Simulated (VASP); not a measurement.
# Ni2O (antifluorite type) (Fm-3m) in VASP: notebook, part 2 of 2

VASP 6.6.1.

**5. Single point, PBE**

This run uses another cell than the first one, of 10.76 Å³/atom.

INCAR reads:

```
SYSTEM = Ni2O
PREC     = Accurate       ! precision mode
ENCUT    = 520            ! plane-wave cutoff, eV
EDIFF    = 1E-6           ! SCF threshold, eV
ISMEAR   = -1             ! smearing method
SIGMA    = 0.06122561905347299 ! smearing width, eV
LREAL    = .False.        ! projectors in reciprocal space
LASPH    = .True.         ! aspherical terms in the spheres
NELM     = 80             ! most SCF steps
ALGO     = Normal         ! electronic algorithm
ISIF     = 2              ! what is computed and relaxed
LWAVE    = .False.        ! write WAVECAR
LCHARG   = .False.        ! write CHGCAR
GGA      = PE             ! functional
NBANDS   = 20             ! bands
```

KPOINTS reads:

```
Automatic mesh
0
Gamma
  19 19 19
  0 0 0
```

POSCAR reads:

```
Ni2O
1.0
    0.0000000000      2.5269615820      2.5269615820
    2.5269615820      0.0000000000      2.5269615820
    2.5269615820      2.5269615820      0.0000000000
Ni O
2 1
Direct
    0.2500000000      0.2500000000      0.2500000000
    0.7500000000      0.7500000000      0.7500000000
    0.0000000000      0.0000000000      0.0000000000
```

The run is started by

```sh
$ cat potpaw_PBE.64/Ni/POTCAR potpaw_PBE.64/O/POTCAR > POTCAR
$ mpirun -np 1 vasp_std > vasp.out
```

Run time: 4.6 min. Hardware: 1 thread of Intel Xeon 8259CL, shared host; peak memory 0.26 GiB.

Results (log left out):

* Free energy: -14.9440 eV
* Pressure: -2.9 GPa
* Band gap on the k mesh: zero (bands 13 and 14 overlap by 0.37 eV)

Levels at points of the mesh, in eV from the Fermi level:
```csv
k point,band 9,band 10,band 11,band 12,band 13,band 14,band 15,band 16,band 17,band 18
"(0.00, 0.00, 0.00)",-0.49,-0.49,0.00,0.00,0.00,0.12,0.12,8.11,8.11,8.11
```

Caveat: the run has no spin polarisation.

**6. Single point, PBE**

This run uses another cell than the first one, of 10.76 Å³/atom.

INCAR reads:

```
ALGO = Normal
EDIFF = 1E-7
ENCUT = 520
GGA = PE
ISIF = 2
ISMEAR = -1
LASPH = T
LCHARG = T
LELF = T
LREAL = F
LVHAR = T
LWAVE = F
NBANDS = 20
NELM = 60
PREC = Accurate
SIGMA = 0.06122561905347299
```

KPOINTS reads:

```
k-points
0
Gamma
  19 19 19
```

POSCAR is that of step 5.

Potentials or basis: VASP PAW PBE potentials, release 64 (Ni, O).

The run is started by

```sh
$ cat potpaw_PBE.64/Ni/POTCAR potpaw_PBE.64/O/POTCAR > POTCAR
$ mpirun -np 1 vasp_std > vasp.out
```

OUTCAR:

```text
EDIFF = 1E-7
   ENCUT = 520
   GGA = PE
   ISIF = 2
   ISMEAR = -1
   LASPH = T
   LREAL = F
   NELM = 60
   PREC = Accurate

 ion  position               nearest neighbor table
   1  0.250  0.250  0.250-   3 2.19   3 2.19   3 2.19   3 2.19   2 2.53   2 2.53   2 2.53   2 2.53
                             2 2.53   2 2.53
   2  0.750  0.750  0.750-   3 2.19   3 2.19   3 2.19   3 2.19   1 2.53   1 2.53   1 2.53   1 2.53
                             1 2.53   1 2.53
   3  0.000  0.000  0.000-   2 2.19   2 2.19   2 2.19   1 2.19   2 2.19   1 2.19   1 2.19   1 2.19

  LATTYP: Found a face centered cubic cell.
 ALAT       =     5.0539231640

  Lattice vectors:

 A1 = (   0.0000000000,   2.5269615820,   2.5269615820)
 A2 = (   2.5269615820,   0.0000000000,   2.5269615820)
 A3 = (   2.5269615820,   2.5269615820,   0.0000000000)

Analysis of symmetry for initial positions (statically):
=====================================================================
 Subroutine PRICEL returns:
 Original cell was already a primitive cell.

 Routine SETGRP: Setting up the symmetry group for a
 face centered cubic supercell.

 Subroutine GETGRP returns: Found 48 space group operations
 (whereof 48 operations were pure point group operations)
 out of a pool of 48 trial point group operations.

The static configuration has the point symmetry O_h .

Analysis of symmetry for dynamics (positions and initial velocities):
=====================================================================
 Subroutine PRICEL returns:
 Original cell was already a primitive cell.

 Routine SETGRP: Setting up the symmetry group for a
 face centered cubic supercell.

 Subroutine GETGRP returns: Found 48 space group operations
 (whereof 48 operations were pure point group operations)
 out of a pool of 48 trial point group operations.

[... 115 lines left out ...]
   EMIN   =  10.00;   EMAX   =-10.00  energy-range for DOS
   EFERMI =   0.00;   METHOD = LEGACY
   ISMEAR =    -1;   SIGMA  =   0.06  broadening in eV -4-tet -1-fermi 0-gaus
   EFERMI_NEDOS =   21; number of points for ismear=-14 and -15
   IALGO  =     38    algorithm
   IMIX   =      4    mixing-type and parameters
     AMIX     =   0.40;   BMIX     =  1.00
     AMIX_MAG =   1.60;   BMIX_MAG =  1.00
  volume/ion in A,a.u.               =      10.76        72.59
  Fermi-wavevector in a.u.,A,eV,Ry     =   1.523318  2.878654 31.572298  2.320498
  Thomas-Fermi vector in A             =   2.631778
   LORBIT       =      0    0 simple, 1 ext, 2 COOP (PROOUT), +10 PAW based schemes
   GGA     = PE    functional components
   LHFCALC =     F    Hartree Fock is set to
   AEXX    =    0.0000 exact exchange contribution
   IVDW    =     0    specifies the selected vdW correction
   LEPSILON=     F    determine dielectric tensor
   LRPA    =     F    only Hartree local field effects (RPA)
 non-spin polarized calculation
  energy-cutoff  :      520.00
  volume of cell :       32.27
 maximum number of plane-waves:       893
   NGX = 13   NGY = 13   NGZ = 13

 number of electron      25.9999973 magnetization

 Free energy of the ion-electron system (eV)
  ---------------------------------------------------
  ext. energy  EPLUGINS =         0.00000000
  ---------------------------------------------------
  free energy    TOTEN  =       -14.94403273 eV

  energy without entropy =      -14.83600497  energy(sigma->0) =      -14.89001885

 E-fermi :   7.5639     XC(G=0): -12.2502

 val. band max:        7.5637872146   @ k =  -0.1053   0.0526   0.0000
 cond. band min:       7.5647248728   @ k =  -0.3684   0.4737   0.1053
 fundamental gap:      0.0009376582
 Fermi energy:         7.5638947591

 k-point     1 :       0.0000    0.0000    0.0000
  band No.  band energies     occupation
      1     -12.4223      2.00000
      2       1.4419      2.00000
      3       1.4419      2.00000
      4       1.4419      2.00000
      5       4.1623      2.00000
      6       4.6048      2.00000
[... 541 lines left out ...]
     19      20.3365      0.00000
     20      20.7301      0.00000

 [... further k-points ...]

------------------------ aborting loop because EDIFF is reached ----------------------------------------

  FORCE on cell =-STRESS in cart. coord.  units (eV):
  Direction    XX          YY          ZZ          XY          YZ          ZX
  --------------------------------------------------------------------------------------
  -------------------------------------------------------------------------------------
  Total       -0.5838010     -0.5838010     -0.5838010     -0.0000000     -0.0000000      0.0000000
  in kB      -28.9834135    -28.9834135    -28.9834135     -0.0000000     -0.0000000      0.0000000
  external PRESSURE =     -28.9834135 kB  Pullay stress =       0.0000000 kB

 VOLUME and BASIS-vectors are now :
 -----------------------------------------------------------------------------
  energy-cutoff  :      520.00
  volume of cell :       32.27
      direct lattice vectors                 reciprocal lattice vectors
     0.000000000  2.526961582  2.526961582    -0.197866087  0.197866087  0.197866087
     2.526961582  0.000000000  2.526961582     0.197866087 -0.197866087  0.197866087
     2.526961582  2.526961582  0.000000000     0.197866087  0.197866087 -0.197866087

 POSITION                                       TOTAL-FORCE (eV/Angst)
 -----------------------------------------------------------------------------------
      1.26348      1.26348      1.26348         0.000000     -0.000000      0.000000
      3.79044      3.79044      3.79044        -0.000000      0.000000     -0.000000
      0.00000      0.00000      0.00000        -0.000000     -0.000000     -0.000000
 -----------------------------------------------------------------------------------
    total drift:                                0.000000      0.000000      0.000000

  FREE ENERGIE OF THE ION-ELECTRON SYSTEM (eV)
  ---------------------------------------------------
  free  energy   TOTEN  =       -14.9440327337 eV

  energy  without entropy=      -14.8360049681  energy(sigma->0) =      -14.89001885
```

OSZICAR:

```text
N       E                     dE             d eps       ncg     rms          rms(c)
DAV:   1     0.155109470556E+03    0.15511E+03   -0.12452E+04  8904   0.174E+03
DAV:   2    -0.513084809842E+01   -0.16024E+03   -0.15066E+03  9044   0.306E+02
DAV:   3    -0.172433340406E+02   -0.12112E+02   -0.11627E+02  9536   0.950E+01
DAV:   4    -0.174619289840E+02   -0.21859E+00   -0.21782E+00  9612   0.127E+01
DAV:   5    -0.174661858595E+02   -0.42569E-02   -0.42566E-02 10312   0.182E+00    0.139E+01
DAV:   6    -0.196302034178E+02   -0.21640E+01   -0.30270E+01 11004   0.894E+01    0.219E+01
DAV:   7    -0.149364862827E+02    0.46937E+01   -0.17488E+01 10616   0.652E+01    0.396E+00
DAV:   8    -0.149506216692E+02   -0.14135E-01   -0.76623E-01  9148   0.724E+00    0.162E+00
DAV:   9    -0.149453471886E+02    0.52745E-02   -0.30867E-02 11720   0.150E+00    0.474E-01
DAV:  10    -0.149450928090E+02    0.25438E-03   -0.10204E-02 12884   0.977E-01    0.290E-01
DAV:  11    -0.149440776729E+02    0.10151E-02   -0.15682E-03 11756   0.418E-01    0.986E-02
DAV:  12    -0.149440517563E+02    0.25917E-04   -0.50079E-04  9536   0.189E-01    0.368E-02
DAV:  13    -0.149440346725E+02    0.17084E-04   -0.52313E-05 13516   0.964E-02    0.129E-02
DAV:  14    -0.149440333242E+02    0.13483E-05   -0.52172E-06  9424   0.194E-02    0.614E-03
DAV:  15    -0.149440327281E+02    0.59615E-06   -0.22459E-06  9460   0.122E-02    0.195E-03
DAV:  16    -0.149440327337E+02   -0.56298E-08   -0.86324E-08  4908   0.265E-03
   1 F= -.14944033E+02 E0= -.14890019E+02  d E =-.108028E+00
```

It took 4.9 min on 1 thread of Intel Xeon 8259CL, shared host; peak memory 0.26 GiB.

What came out:

```
Free energy            : -14.9440 eV
Pressure               : -2.9 GPa
Band gap on the k mesh : zero (bands 13 and 14 overlap by 0.37 eV)
```

Caveat: the run has no spin polarisation. With open d or f shells a metallic result of PBE can be an artefact of self-interaction; +U or a hybrid may open a gap.

**7. Summary**

| cell | gap on the mesh (eV) | pressure (GPa) |
| --- | --- | --- |
| a = 3.526 Å, angles 60.0°, 3 atoms | none | 3.3 |
| a = 3.550 Å, angles 60.0°, 3 atoms | none | 0.0 |
| a = 3.574 Å, angles 60.0°, 3 atoms | none | -2.9 |

Alike in all rows: task single point; level PBE; potentials or basis VASP PAW PBE potentials, release 64 (Ni, O); no spin polarisation; k mesh 19 × 19 × 19; cutoff (eV) 520; smearing fermi-dirac 0.0612256 eV.

Caveats: the run has no spin polarisation; the cell stands under pressure (at least some runs).

Total energies depend on the potentials used, so only differences within one code and one set of settings carry meaning.
